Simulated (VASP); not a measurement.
Li3GeN, 5 atoms in the cell. The structure is trigonal, space group R3m (No. 160). Conventional cell: a = 3.687 Å, b = 3.687 Å, c = 16.024 Å, α = 90.00°, β = 90.00°, γ = 120.00°. Within 2.9 Å of Li (site symmetry 3m) lie 3 N at 2.18 Å and 3 Li at 2.27 Å and 3 Ge at 2.58 Å. Within 2.9 Å of Li (site symmetry 3m) lie 3 N at 2.16 Å and 6 Li at 2.27 to 2.65 Å. Li (site symmetry 3m) has 1 N at 1.92 Å within 2.5 Å. Ge (site symmetry 3m) has 1 N at 1.91 Å and 6 Li at 2.58 to 2.61 Å within 2.7 Å. N (site symmetry 3m) has 1 Ge at 1.91 Å and 7 Li at 1.92 to 2.18 Å within 2.5 Å. 

```yaml
Program: VASP 6.6.1
Task: single point
Functional: PBE
Potentials_or_basis: VASP PAW PBE potentials, release 64 (Li_sv, Ge_d, N)
Cutoff: 520 eV
k_mesh: 5 × 5 × 5
Occupations: gaussian, width 0.2 eV
Spin: no spin polarisation
Dipole_correction: no
Further_INCAR_settings: ALGO = Normal; EDIFF = 1e-06; NBANDS = 22
```

Potentials or basis: VASP PAW PBE potentials, release 64 (Li_sv, Ge_d, N).

Command:

```bash
$ cat potpaw_PBE.64/Li_sv/POTCAR potpaw_PBE.64/Ge_d/POTCAR potpaw_PBE.64/N/POTCAR > POTCAR
$ mpirun -np 1 vasp_std > vasp.out
```

Hardware: 1 thread of Intel(R) Xeon(R) 6975P-C (Granite Rapids) (shared host).

Estimate the wall time of this run.

Wall time 37 s on 1 thread of Intel(R) Xeon(R) 6975P-C (Granite Rapids) (shared host), peak memory 0.32 GiB. Counts: scf iterations 14, k points 19.
